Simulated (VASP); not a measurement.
# TbSbC2 (Cmmm) in VASP: notebook

TbSbC2 is run at these levels: PBE; tasks: single point.

Everything below comes from runs of VASP 6.6.1. Logs are shortened: lines on timing, memory, paths and dates and some standing lists are left out, and cuts for length are marked.

## Step 1: The cell of the first run

It takes space group Cmmm (No. 65, orthorhombic). The conventional cell has a = 6.014 Å, b = 6.872 Å, c = 4.654 Å, α = 90.00°, β = 90.00°, γ = 90.00°. Tb (site symmetry mmm) has 4 C at 2.42 Å within 3.2 Å. Sb (site symmetry mmm) has 2 C at 2.36 Å within 3.1 Å. C (site symmetry 2mm) has 1 C at 1.30 Å within 1.7 Å.

The cell was generated, and may not be a known phase.

## Step 2: Single point, PBE

Input file INCAR:

```
SYSTEM = TbSbC2
  ALGO = Normal
  EDIFF = 1E-6
  ENCUT = 600
  GGA = PE
  GGA_COMPAT = .FALSE.
  ISIF = 2
  ISMEAR = 0
  LASPH = .TRUE.
  LCHARG = .FALSE.
  LMAXMIX = 6
  LREAL = .FALSE.
  LWAVE = .FALSE.
  NBANDS = 19
  NELM = 200
  PREC = Accurate
  SIGMA = 0.1
```

Input file KPOINTS:

```
k-points
0
G
  10 10 10
  0 0 0
```

Input file POSCAR:

```
TbSbC2
1.0
    3.4359710435     -3.0071054861      0.0000000000
    3.4359710435      3.0071054861      0.0000000000
    0.0000000000      0.0000000000      4.6535482368
Tb Sb C
1 1 2
Direct
    0.0000000000      0.0000000000      0.5000000000
    0.5000000000      0.5000000000      0.0000000000
    0.1081910641      0.8918089359      0.0000000000
    0.8918089359      0.1081910641      0.0000000000
```

Potentials or basis: VASP PAW PBE potentials, release 64 (Tb_3, Sb, C), 4f in core.

Started as:

```sh
> cat potpaw_PBE.64/Tb_3/POTCAR potpaw_PBE.64/Sb/POTCAR potpaw_PBE.64/C/POTCAR > POTCAR
> mpirun -np 1 vasp_std > vasp.out
```

OUTCAR:

```text
SYSTEM = TbSbC2
   EDIFF = 1E-6
   ENCUT = 600
   GGA = PE
   ISIF = 2
   ISMEAR = 0
   LASPH = .TRUE.
   LREAL = .FALSE.
   NELM = 200
   PREC = Accurate

 ion  position               nearest neighbor table
   1  0.000  0.000  0.500-   3 2.42   4 2.42   3 2.42   4 2.42
   2  0.500  0.500  0.000-   3 2.36   4 2.36
   3  0.108  0.892  0.000-   4 1.30   2 2.36   1 2.42   1 2.42
   4  0.892  0.108  0.000-   3 1.30   2 2.36   1 2.42   1 2.42

  LATTYP: Found a base centered orthorhombic cell.
 ALAT       =     6.0142109722
 B/A-ratio  =     1.1426173972
 C/A-ratio  =     0.7737587288

  Lattice vectors:

 A1 = (  -3.4359710435,  -3.0071054861,   0.0000000000)
 A2 = (   3.4359710435,  -3.0071054861,   0.0000000000)
 A3 = (   0.0000000000,   0.0000000000,   4.6535482368)

Analysis of symmetry for initial positions (statically):
=====================================================================
 Subroutine PRICEL returns:
 Original cell was already a primitive cell.

 Routine SETGRP: Setting up the symmetry group for a
 base centered orthorhombic supercell.

 Subroutine GETGRP returns: Found  8 space group operations
 (whereof  8 operations were pure point group operations)
 out of a pool of  8 trial point group operations.

The static configuration has the point symmetry D_2h.

Analysis of symmetry for dynamics (positions and initial velocities):
=====================================================================
 Subroutine PRICEL returns:
 Original cell was already a primitive cell.

 Routine SETGRP: Setting up the symmetry group for a
 base centered orthorhombic supercell.

 Subroutine GETGRP returns: Found  8 space group operations
 (whereof  8 operations were pure point group operations)
 out of a pool of  8 trial point group operations.

The dynamic configuration has the point symmetry D_2h.

 Subroutine INISYM returns: Found  8 space group operations
 (whereof  8 operations are pure point group operations),
 and found     1 'primitive' translations

----------------------------------------------------------------------------------------

                                     Primitive cell

  volume of cell :      96.1640

  direct lattice vectors                    reciprocal lattice vectors
     3.435971043 -3.007105486  0.000000000     0.145519271 -0.166272850  0.000000000
     3.435971043  3.007105486  0.000000000     0.145519271  0.166272850  0.000000000
     0.000000000  0.000000000  4.653548237     0.000000000  0.000000000  0.214889789

  length of vectors
     4.566024575  4.566024575  4.653548237     0.220958183  0.220958183  0.214889789

  position of ions in fractional coordinates (direct lattice)
     0.000000000  0.000000000  0.500000000
     0.500000000  0.500000000  0.000000000
     0.108191064  0.891808936  0.000000000
     0.891808936  0.108191064  0.000000000

  ion indices of the primitive-cell ions
   primitive index   ion index
                 1           1
                 2           2
                 3           3
                 4           4

----------------------------------------------------------------------------------------

 KPOINTS: k-points

Automatic generation of k-mesh.
 Grid dimensions read from file:
 generate k-points for:   10   10   10

 Generating k-lattice:

  Cartesian coordinates                     Fractional coordinates (reciprocal lattice)
     0.014551927 -0.016627285  0.000000000     0.100000000 -0.000000000  0.000000000
     0.014551927  0.016627285  0.000000000    -0.000000000  0.100000000  0.000000000
     0.000000000  0.000000000  0.021488979     0.000000000  0.000000000  0.100000000

  Length of vectors
     0.022095818  0.022095818  0.021488979

  Shift w.r.t. Gamma in fractional coordinates (k-lattice)
     0.000000000  0.000000000  0.000000000

 Subroutine IBZKPT returns following result:
 ===========================================

 Found    186 irreducible k-points:

 Following reciprocal coordinates:
            Coordinates               Weight
  0.000000  0.000000  0.000000      1.000000
  0.100000  0.000000  0.000000      4.000000
  0.200000  0.000000  0.000000      4.000000
  0.300000  0.000000  0.000000      4.000000
  0.400000  0.000000  0.000000      4.000000
  0.500000  0.000000  0.000000      2.000000
[... 16 lines left out ...]
  0.300000  0.300000  0.000000      2.000000
  0.400000  0.300000  0.000000      4.000000
 [... further k-points ...]
   k-points           NKPTS =    186   k-points in BZ     NKDIM =    186   number of bands    NBANDS=     19
   number of dos      NEDOS =    301   number of ions     NIONS =      4
   total plane-waves  NPLWV =  51840
   dimension x,y,z NGX =    36 NGY =   36 NGZ =   40
   dimension x,y,z NGXF=    72 NGYF=   72 NGZF=   80
   ions per type =               1   1   2
   NGX,Y,Z   is equivalent  to a cutoff of  13.11, 13.11, 14.29 a.u.
   NGXF,Y,Z  is equivalent  to a cutoff of  26.21, 26.21, 28.58 a.u.
 SYSTEM =  TbSbC2
   PREC   = accura    normal or accurate (medium, high low for compatibility)
   ISTART =      0    job   : 0-new  1-cont  2-samecut
   ICHARG =      2    charge: 1-file 2-atom 10-const
   ISPIN  =      1    spin polarized calculation?
   LNONCOLLINEAR =      F non collinear calculations
   LSORBIT =      F    spin-orbit coupling
   LASPH  =      T    aspherical Exc in radial PAW
   ENCUT  =  600.0 eV  44.10 Ry    6.64 a.u.   9.12  9.12  9.29*2*pi/ulx,y,z
   NELM   =    200;   NELMIN=  2; NELMDL= -5     # of ELM steps
   EDIFF  = 0.1E-05   stopping-criterion for ELM
   LREAL  =      F    real-space projection
[... 7 lines left out ...]
   TEBEG  =    0.0;   TEEND  =   0.0 temperature during run
   PSTRESS=    0.0 pullay stress
   NELECT =      22.0000    total number of electrons
   NUPDOWN=      -1.0000    fix difference up-down
   EMIN   =  10.00;   EMAX   =-10.00  energy-range for DOS
   EFERMI =   0.00;   METHOD = LEGACY
   ISMEAR =     0;   SIGMA  =   0.10  broadening in eV -4-tet -1-fermi 0-gaus
   EFERMI_NEDOS =   21; number of points for ismear=-14 and -15
   IALGO  =     38    algorithm
   IMIX   =      4    mixing-type and parameters
     AMIX     =   0.40;   BMIX     =  1.00
     AMIX_MAG =   1.60;   BMIX_MAG =  1.00
  volume/ion in A,a.u.               =      24.04       162.24
  Fermi-wavevector in a.u.,A,eV,Ry     =   1.001256  1.892099 13.640013  1.002513
  Thomas-Fermi vector in A             =   2.133666
   LORBIT       =      0    0 simple, 1 ext, 2 COOP (PROOUT), +10 PAW based schemes
   GGA     = PE    functional components
   LHFCALC =     F    Hartree Fock is set to
   AEXX    =    0.0000 exact exchange contribution
   IVDW    =     0    specifies the selected vdW correction
   LEPSILON=     F    determine dielectric tensor
   LRPA    =     F    only Hartree local field effects (RPA)
 non-spin polarized calculation
 Gauss-broadening in eV      SIGMA  =   0.10
  energy-cutoff  :      600.00
  volume of cell :       96.16
 maximum number of plane-waves:      3238
   NGX = 19   NGY = 19   NGZ = 19

 number of electron      22.0000000 magnetization

 Free energy of the ion-electron system (eV)
  ---------------------------------------------------
  ext. energy  EPLUGINS =         0.00000000
  ---------------------------------------------------
  free energy    TOTEN  =       -24.12378476 eV

  energy without entropy =      -24.11191621  energy(sigma->0) =      -24.11785048

 E-fermi :   3.7025     XC(G=0):  -8.9798

 val. band max:        3.6985078794   @ k =  -0.4000   0.3000   0.3000
 cond. band min:       3.7039679091   @ k =   0.5000   0.3000   0.3000
 fundamental gap:      0.0054600297
 Fermi energy:         3.7025111337

 k-point     1 :       0.0000    0.0000    0.0000
  band No.  band energies     occupation
      1     -19.8411      2.00000
      2     -19.7541      2.00000
      3     -19.6372      2.00000
      4     -11.3693      2.00000
      5      -5.7474      2.00000
      6      -3.3287      2.00000
[... 11 lines left out ...]
     18       7.3792      0.00000
     19       9.6007      0.00000

 k-point     2 :       0.1000    0.0000    0.0000
  band No.  band energies     occupation
      1     -19.8424      2.00000
      2     -19.7551      2.00000
      3     -19.6370      2.00000
      4     -11.3586      2.00000
      5      -5.8106      2.00000
      6      -3.2081      2.00000
[... 11 lines left out ...]
     18       7.6005      0.00000
     19       9.6116      0.00000

 k-point     3 :       0.2000    0.0000    0.0000
  band No.  band energies     occupation
      1     -19.8460      2.00000
      2     -19.7577      2.00000
      3     -19.6363      2.00000
      4     -11.3300      2.00000
      5      -5.9613      2.00000
      6      -2.8842      2.00000
[... 11 lines left out ...]
     18       8.0384      0.00000
     19       9.6265      0.00000

 k-point     4 :       0.3000    0.0000    0.0000
  band No.  band energies     occupation
      1     -19.8508      2.00000
      2     -19.7604      2.00000
      3     -19.6355      2.00000
      4     -11.2938      2.00000
      5      -6.1264      2.00000
      6      -2.4327      2.00000
[... 11 lines left out ...]
     18       8.1923      0.00000
     19       9.5462      0.00000

 k-point     5 :       0.4000    0.0000    0.0000
  band No.  band energies     occupation
      1     -19.8550      2.00000
      2     -19.7623      2.00000
      3     -19.6348      2.00000
      4     -11.2638      2.00000
      5      -6.2484      2.00000
      6      -1.9521      2.00000
[... 11 lines left out ...]
     18       8.3031      0.00000
     19       9.6372      0.00000
[... 334 lines left out ...]
      2     -19.7650      2.00000
      3     -19.6345      2.00000
      4     -11.2561      2.00000
      5      -6.2566      2.00000
      6      -1.6077      2.00000
[... 11 lines left out ...]
     18       8.5539      0.00000
     19       9.3250      0.00000

 k-point    22 :      -0.2000    0.2000    0.0000
  band No.  band energies     occupation
      1     -19.8503      2.00000
      2     -19.7620      2.00000
      3     -19.6353      2.00000
      4     -11.2851      2.00000
      5      -6.2200      2.00000
      6      -1.8334      2.00000
[... 11 lines left out ...]
     18       8.5158      0.00000
     19       9.4000      0.00000

 k-point    23 :       0.3000    0.3000    0.0000
  band No.  band energies     occupation
      1     -19.8586      2.00000
      2     -19.7671      2.00000
      3     -19.6340      2.00000
      4     -11.2622      2.00000
      5      -5.6429      2.00000
      6      -3.7043      2.00000
[... 11 lines left out ...]
     18       8.0322      0.00000
     19       9.1530      0.00000

 k-point    24 :       0.4000    0.3000    0.0000
  band No.  band energies     occupation
      1     -19.8620      2.00000
      2     -19.7696      2.00000
      3     -19.6334      2.00000
      4     -11.2394      2.00000
      5      -5.6923      2.00000
      6      -3.5997      2.00000
[... 11 lines left out ...]
     18       8.3372      0.00000
     19       8.9280      0.00000

 [... further k-points ...]

------------------------ aborting loop because EDIFF is reached ----------------------------------------

  FORCE on cell =-STRESS in cart. coord.  units (eV):
  Direction    XX          YY          ZZ          XY          YZ          ZX
  --------------------------------------------------------------------------------------
  -------------------------------------------------------------------------------------
  Total       -0.0745352      0.0826444      0.2527945      0.0000000      0.0000000      0.0000000
  in kB       -1.2418236      1.3769294      4.2117814      0.0000000      0.0000000      0.0000000
  external PRESSURE =       1.4489624 kB  Pullay stress =       0.0000000 kB

 VOLUME and BASIS-vectors are now :
 -----------------------------------------------------------------------------
  energy-cutoff  :      600.00
  volume of cell :       96.16
      direct lattice vectors                 reciprocal lattice vectors
     3.435971043 -3.007105486  0.000000000     0.145519271 -0.166272850  0.000000000
     3.435971043  3.007105486  0.000000000     0.145519271  0.166272850  0.000000000
     0.000000000  0.000000000  4.653548237     0.000000000  0.000000000  0.214889789

 POSITION                                       TOTAL-FORCE (eV/Angst)
 -----------------------------------------------------------------------------------
      0.00000      0.00000      2.32677         0.000000      0.000000     -0.000000
      3.43597      0.00000      0.00000         0.000000      0.000000     -0.000000
      3.43597      2.35642      0.00000         0.000000     -0.070369     -0.000000
      3.43597     -2.35642      0.00000         0.000000      0.070369      0.000000
 -----------------------------------------------------------------------------------
    total drift:                               -0.000000     -0.000000     -0.000000

  FREE ENERGIE OF THE ION-ELECTRON SYSTEM (eV)
  ---------------------------------------------------
  free  energy   TOTEN  =       -24.1237847605 eV

  energy  without entropy=      -24.1119162090  energy(sigma->0) =      -24.11785048
```

Run time: 3.5 min. Hardware: 1 thread of Intel Xeon Platinum 8488C (Sapphire Rapids), shared host; peak memory 0.57 GiB.

What came out:

```yaml
Free_energy: -24.1238 eV
Pressure: 0.1 GPa
Largest_force: 0.070 eV/Å
Band_gap_on_the_k_mesh: zero (bands 11 and 12 overlap by 1.22 eV)
```

Forces on the atoms (eV/Å):
```
Tb   0.000  0.000  0.000
Sb   0.000  0.000  0.000
C    0.000 -0.070  0.000
C    0.000  0.070  0.000
```

Levels at points of the mesh, in eV from the Fermi level:
| k point | band 7 | band 8 | band 9 | band 10 | band 11 | band 12 | band 13 | band 14 | band 15 | band 16 |
| --- | --- | --- | --- | --- | --- | --- | --- | --- | --- | --- |
| (0.00, 0.00, 0.00) | -3.36 | -3.30 | -1.09 | -0.75 | -0.49 | -0.30 | 0.10 | 0.39 | 2.16 | 2.29 |
| (0.50, 0.00, 0.00) | -4.01 | -3.16 | -2.93 | -2.02 | -1.92 | 1.23 | 1.44 | 2.36 | 2.58 | 2.60 |
| (0.50, 0.50, 0.00) | -4.97 | -2.98 | -1.53 | -1.15 | 0.33 | 0.65 | 1.19 | 1.27 | 2.29 | 2.99 |
| (0.00, 0.00, 0.50) | -5.88 | -3.86 | -2.86 | -0.76 | 0.42 | 0.63 | 1.29 | 1.93 | 2.08 | 3.10 |
| (0.50, 0.00, 0.50) | -5.16 | -4.46 | -3.53 | -2.55 | -0.95 | -0.32 | 1.56 | 2.97 | 3.21 | 3.89 |
| (0.50, 0.50, 0.50) | -5.52 | -5.29 | -2.25 | -1.22 | 0.78 | 1.23 | 1.52 | 2.89 | 2.99 | 3.28 |

Caveat: spin-orbit coupling is left out, which moves the levels of the heavy elements; the 4f electrons are frozen in the core, so they carry no moment and show no levels. Spin polarisation is off, so any magnetic state and its effect on volume and gap are missing.

## Step 3: Single point, PBE

This run uses another cell than the first one, of 23.42 Å³/atom.

Input file INCAR:

```
PREC = Accurate
ENCUT = 600
EDIFF = 1E-6
ISMEAR = 0
SIGMA = 0.1
LREAL = F
LASPH = T
NELM = 200
ALGO = Normal
ISIF = 2
LWAVE = F
LCHARG = F
GGA = PE
NBANDS = 19
GGA_COMPAT = F
LMAXMIX = 6
```

Input file KPOINTS:

```
Automatic mesh
0
Gamma
  12 12 10
```

Input file POSCAR:

```
TbSbC2
1.0
    3.3382014740     -3.0066670408      0.0000000000
    3.3382014740      3.0066670408      0.0000000000
    0.0000000000      0.0000000000      4.6665858917
Tb Sb C
1 1 2
Direct
    0.0000000000      0.0000000000      0.5000000000
    0.5000000000      0.5000000000      0.0000000000
    0.1084392868      0.8915607132      0.0000000000
    0.8915607132      0.1084392868      0.0000000000
```

Potentials or basis: VASP PAW PBE potentials, release 64 (Tb_3, Sb, C), 4f in core.

Started as:

```sh
> cat potpaw_PBE.64/Tb_3/POTCAR potpaw_PBE.64/Sb/POTCAR potpaw_PBE.64/C/POTCAR > POTCAR
> mpirun -np 1 vasp_std > vasp.out
```

Wall time 5.3 min (1 thread of Intel Xeon Platinum 8488C (Sapphire Rapids), shared host); peak memory 0.7 GiB.

Results (log left out):

* Free energy: -24.1282 eV
* Pressure: 0.1 GPa
* Largest force: 0.070 eV/Å
* Band gap on the k mesh: zero (bands 11 and 12 overlap by 1.24 eV)

Forces on the atoms (eV/Å):
```
Tb   0.000  0.000  0.000
Sb   0.000  0.000  0.000
C    0.000 -0.070  0.000
C    0.000  0.070  0.000
```

Stress tensor (GPa, compression positive):
```
-0.13  0.00  0.00
 0.00  0.14  0.00
 0.00  0.00  0.42
```

Levels at points of the mesh, in eV from the Fermi level:
| k point | band 9 | band 10 | band 11 | band 12 | band 13 | band 14 |
| --- | --- | --- | --- | --- | --- | --- |
| (0.00, 0.00, 0.00) | -1.14 | -0.72 | -0.60 | -0.34 | 0.20 | 0.33 |
| (0.50, 0.00, 0.00) | -3.00 | -2.08 | -1.95 | 1.14 | 1.34 | 2.42 |
| (0.50, 0.50, 0.00) | -1.60 | -1.20 | 0.23 | 0.82 | 1.12 | 1.23 |
| (0.00, 0.00, 0.50) | -2.92 | -0.80 | 0.51 | 0.56 | 1.11 | 1.93 |
| (0.50, 0.00, 0.50) | -3.49 | -2.62 | -0.99 | -0.38 | 1.58 | 3.09 |
| (0.50, 0.50, 0.50) | -2.32 | -1.30 | 0.67 | 1.42 | 1.55 | 3.07 |

Caveat: spin-orbit coupling is left out, which moves the levels of the heavy elements; the 4f electrons are frozen in the core, so they carry no moment and show no levels. Spin polarisation is off, so any magnetic state and its effect on volume and gap are missing.
